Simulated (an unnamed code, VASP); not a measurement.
# CaSe in VASP and in the unnamed code

```
Ca Se
1.0
     0.00000    2.89518    2.89518
     2.89518    0.00000    2.89518
     2.89518    2.89518    0.00000
Ca Se
1 1
Direct
  0.00000 0.00000 0.00000
  0.50000 0.50000 0.50000
```

Alike in both runs: task single point; functional LDA; k mesh 8 × 8 × 8; occupations gaussian, width 0.02 eV; no spin polarisation.

|  | VASP | unnamed code |
| --- | --- | --- |
| version | VASP 6.6.1 | unnamed code |
| potentials or method | VASP PAW LDA potentials, release 64 (Ca_sv, Se) | scalar-relativistic, plane waves, PAW |
| plane-wave cutoff (eV) | 500 | 420 |
| valence electrons in the cell | 16 | 26 |

|  | VASP | unnamed code | unnamed code less VASP |
| --- | --- | --- | --- |
| gap on the k mesh at the Fermi level (eV) | 1.70 | 1.71 | +0.018 |
| least direct gap on the mesh (eV) | 2.70 | 2.71 | +0.016 |
| pressure (GPa) | 0.3 | 0.0 | -0.32 |

The unnamed code warns that its potentials were made for another functional, while VASP's fit it. LDA's correlation is that of Perdew and Zunger in VASP and of Perdew and Wang (1992) in the unnamed code. VASP's potentials hold 16 valence electrons a cell and the unnamed code's 26, so a difference there can come from the potentials and not from the codes.

Time and hardware:

- unnamed code: 0.75 s of wall time on 4 threads of an Intel Xeon Platinum 8488C (Sapphire Rapids), started by `dft run input.yaml --threads 4 --pin off --max-ram 10240MiB --backend cpu --events-out ev --progress --plain --runs-dir out`.

Each run was timed once on a shared host, so it is rough. A run may also have computed things that aren't shown. The unnamed code was a development build. These times show the scale of the cost.
